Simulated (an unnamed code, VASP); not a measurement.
# Bi in VASP and in the unnamed code

File POSCAR:

```
Bi
1.0
    3.6583430000      0.0000000000      0.0000000000
   -1.8291710000      3.1682240000      0.0000000000
    0.0000000000      0.0000000000      5.6993400000
Bi
2
Direct
    0.3333300000      0.6666700000      0.2500000000
    0.6666600000      0.3333300000      0.7500000000
```

Contents of INCAR.step1:

```
SYSTEM = Bi
  PREC = Accurate
  ENCUT = 520
  ISMEAR = -5
  SIGMA = 0.1
  LREAL = .FALSE.
  LASPH = .TRUE.
  NELM = 80
  ISYM = 0
  NBANDS = 22
  GGA = PE
  ALGO = Normal
  EDIFF = 1E-4
  LWAVE = .TRUE.
  LCHARG = .FALSE.
```

Contents of INCAR.step2:

```
SYSTEM = Bi
  PREC = Accurate
  ENCUT = 520
  EDIFF = 1E-6
  ISMEAR = -5
  SIGMA = 0.1
  LREAL = .FALSE.
  LASPH = .TRUE.
  NELM = 80
  ALGO = Normal
  ISIF = 2
  LWAVE = .FALSE.
  LCHARG = .TRUE.
  METAGGA = R2SCAN
  LMIXTAU = .TRUE.
  LELF = .TRUE.
  LVHAR = .TRUE.
  ISYM = 0
  NBANDS = 22
  ISTART = 1
```

File KPOINTS:

```
regular mesh
0
G
  6 6 3
  0 0 0
```

Input for the unnamed code:

```yaml
crystal:
  lattice:
    - [3.658343, 0.0, 0.0]
    - [-1.829171, 3.168224, 0.0]
    - [0.0, 0.0, 5.69934]
  atoms:
    - { symbol: Bi, position: [0.33333, 0.66667, 0.25] }
    - { symbol: Bi, position: [0.66666, 0.33333, 0.75] }
  symmetry: { detect: false }
kpoints:
  mp_grid: { grid: [6, 6, 3], shift: [0, 0, 0] }
magnetization:
  spin_polarized: false
scf:
  occupations: { method: tetrahedron }
hamiltonian:
  pseudopotentials: { kind: paw }
  xc: r2scan
basis:
  ecutwfc: 500
output:
  forces: true
  stress: true
  eigenvalues: true
```

Alike in both runs: task single point; functional r2SCAN; k mesh 6 × 6 × 3; occupations tetrahedron; no spin polarisation.

|  | VASP | unnamed code |
| --- | --- | --- |
| version | VASP 6.6.1 | unnamed code |
| potentials or method | VASP PAW PBE potentials, release 64 (Bi_d) | PAW plane waves |
| plane-wave cutoff (eV) | 520 | 500 |
| valence electrons in the cell | 30 | 30 |

VASP gave:

- gap on the k mesh at the Fermi level (eV): none
- pressure (GPa): -2.6
- traceless stress, the component that is largest in VASP (GPa): 3.36
- rms of the force components (eV/Å): 0.032

Q: Estimate the unnamed code's values.

A: gap on the k mesh at the Fermi level (eV): none; pressure (GPa): -2.6; traceless stress, the component that is largest in VASP (GPa): 3.59; rms of the force components (eV/Å): 0.000.

VASP's potentials were made for PBE, not for r2SCAN. Atom by atom the forces differ by 0.032 eV/Å (rms over components). A gap of «none» marks a metal or a gap that the smearing closes. The functional is the same, so the differences come from potentials, cutoffs and numerics. The unnamed code's warnings: band table not solved further, tetrahedron derivatives may miss energy slope.

The k mesh is coarse, so the values compare programs but aren't converged. Spin-orbit coupling is off throughout.

How long it took:

- unnamed code: 11 s of wall time on 1 thread of an AMD EPYC 7R13 (Zen 3), started by `dft run input.yaml --threads 1 --pin off --max-ram 2560MiB --backend cpu --events-out ev --progress --plain --runs-dir out`.

Each run was timed once on a shared host, so it is rough. A time includes anything else that the run computed. The unnamed code was a development build.
